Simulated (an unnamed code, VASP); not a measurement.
# K2S in VASP and in the unnamed code

```
CELL_PARAMETERS angstrom
0.00000 3.70276 3.70276
3.70276 0.00000 3.70276
3.70276 3.70276 0.00000
ATOMIC_POSITIONS crystal
S 0.00000 0.00000 0.00000
K 0.25000 0.25000 0.25000
K 0.75000 0.75000 0.75000
```

Alike in both runs: task single point; functional PBE-based screened hybrid with a share of 0.2 of exact exchange and HFSCREEN = 0.5; k mesh 4 × 4 × 4; no spin polarisation.

```csv
,VASP,unnamed code
version,VASP 6.6.1,unnamed code
potentials or method,"VASP PAW PBE potentials, release 64 (S, K_sv)",plane waves
plane-wave cutoff (eV),400,420
occupations,"gaussian, width 0.01 eV",fixed
valence electrons in the cell,24,24
```

```csv
,VASP,unnamed code,unnamed code less VASP
gap on the k mesh at the Fermi level (eV),2.72,2.72,+0.002
pressure (GPa),0.3,0.3,-0.06
```

VASP's potentials were made for PBE, not for PBE-based screened hybrid. The unnamed code's warnings: stress exchange threshold loose, stress scf threshold loose.

How long it took:

|  | VASP | unnamed code |
| --- | --- | --- |
| wall time | not given | 12 s |
| run on | 1 core | 4 threads |
| processor | Intel Xeon Platinum 8375C (Ice Lake) | AMD EPYC 7R43 (Zen 3) |
| launch command | `mpirun -np 1 vasp_std > vasp.out` | `dft run input.yaml --threads 4 --pin off --max-ram 3686MiB --backend cpu --events-out ev --progress --plain --runs-dir out` |

Each time is that of a single run on a host shared with other jobs, which can slow it. A run may also have computed things that aren't shown. The unnamed code was a development build.
